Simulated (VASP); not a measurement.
Li3H2, 5 atoms in the cell. The structure is cubic, space group Pm-3m (No. 221). The conventional cell has a = 3.801 Å, b = 3.801 Å, c = 3.801 Å, α = 90.00°, β = 90.00°, γ = 90.00°. Li (site symmetry 4/mmm) has 2 H at 1.90 Å within 2.5 Å. Within 3.5 Å of H (site symmetry m-3m) lie 12 Li at 2.69 Å and 8 H at 3.29 Å. Within 2.5 Å of H (site symmetry m-3m) lie 6 Li at 1.90 Å. The cell was generated, and may not be a known phase.

| Property | Result |
| --- | --- |
| Program | VASP 6.6.1 |
| Task | relaxation of cell and atoms |
| Functional | PBE |
| Potentials or basis | VASP PAW PBE potentials, release 64 (Li_sv, H) |
| Cutoff | 750 eV |
| k mesh | 10 × 10 × 10 |
| Occupations | gaussian, width 0.1 eV |
| Spin | no spin polarisation |
| Dipole correction | no |
| Further INCAR settings | ALGO = Normal; EDIFF = 1e-07; IBRION = 2; EDIFFG = -0.01; NSW = 100; ISIF = 3 |

Potentials or basis: VASP PAW PBE potentials, release 64 (Li_sv, H).

Run with:

```bash
$ cat potpaw_PBE.64/Li_sv/POTCAR potpaw_PBE.64/H/POTCAR > POTCAR
$ mpirun -np 1 vasp_std > vasp.out
```

Hardware: 1 thread of Intel Xeon 8481C (shared host).

Question: Estimate the wall time of this run.

Answer: It took 33 s on 1 thread of Intel Xeon 8481C, on a shared host, peak memory 0.21 GiB. Counts: scf iterations 15, k points 56, ion steps 1.
